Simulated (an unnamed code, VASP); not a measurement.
# In: VASP beside the unnamed code

```
In
1.0
     3.04506    0.00000    0.00000
     0.00000    3.04506    0.00000
     0.00000    0.00000    3.04506
In
1
Direct
  0.00000 0.00000 0.00000
```

Alike in both runs: task relaxation of cell and atoms; functional BLYP; k mesh 10 × 10 × 10; occupations fermi-dirac, width 0.1 eV; no spin polarisation.

|  | VASP | unnamed code |
| --- | --- | --- |
| version | VASP 6.6.1 | unnamed code |
| potentials or method | VASP PAW PBE potentials, release 64 (In_d), cutoff 600 eV | plane waves (420 eV) with PAW, scalar-relativistic |
| valence electrons in the cell | 13 | 13 |

The unnamed code gave:

```
relaxed volume (Å³/atom)                                     : 33.19
relaxed cell length with the largest relative difference (Å) : 3.214
```

**Question.** What did VASP give for the same quantities?

**Answer.** Relaxed volume (Å³/atom): 33.04; relaxed cell length with the largest relative difference (Å): 3.209.

VASP's potentials were made for PBE, not for BLYP.

Noted on VASP's run: the volume moved by over 15 %.
